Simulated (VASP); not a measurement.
A run of VASP 6.6.1:

The input INCAR:

```
ALGO = Fast ; EDIFF = 1E-7
ENCUT = 520 ; GGA = PS
ISIF = 2 ; ISMEAR = 0
LASPH = T ; LCHARG = T
LELF = T ; LREAL = F
LVHAR = T ; LWAVE = F
NBANDS = 34 ; NELM = 60
PREC = Accurate ; SIGMA = 0.1
```

The input KPOINTS:

```
k-points
0
Gamma
  12 12 6
```

The input POSCAR:

```
Sc2Al
1.0
    4.8055459731      0.0000000000      0.0000000000
   -2.4027729866      4.1617248918      0.0000000000
    0.0000000000      0.0000000000      6.0148321711
Sc Al
4 2
Direct
    0.0000000000      0.0000000000      0.0000000000
    0.0000000000      0.0000000000      0.5000000000
    0.3333333333      0.6666666667      0.7500000000
    0.6666666667      0.3333333333      0.2500000000
    0.3333333333      0.6666666667      0.2500000000
    0.6666666667      0.3333333333      0.7500000000
```

Potentials or basis: VASP PAW PBE potentials, release 64 (Sc_sv, Al).

The run is started by

```console
$ cat potpaw_PBE.64/Sc_sv/POTCAR potpaw_PBE.64/Al/POTCAR > POTCAR
$ mpirun -np 1 vasp_std > vasp.out
```

Hardware: 1 thread of Intel(R) Xeon(R) Platinum 8175M CPU @ 2.50GHz (Skylake/Cascade Lake), on a shared host.

Question: Estimate the wall time of this run.

Answer: Run time: 12 min on 1 thread of Intel(R) Xeon(R) Platinum 8175M CPU @ 2.50GHz (Skylake/Cascade Lake), on a shared host, peak memory 0.4 GiB. Counts: scf iterations 21, k points 76.
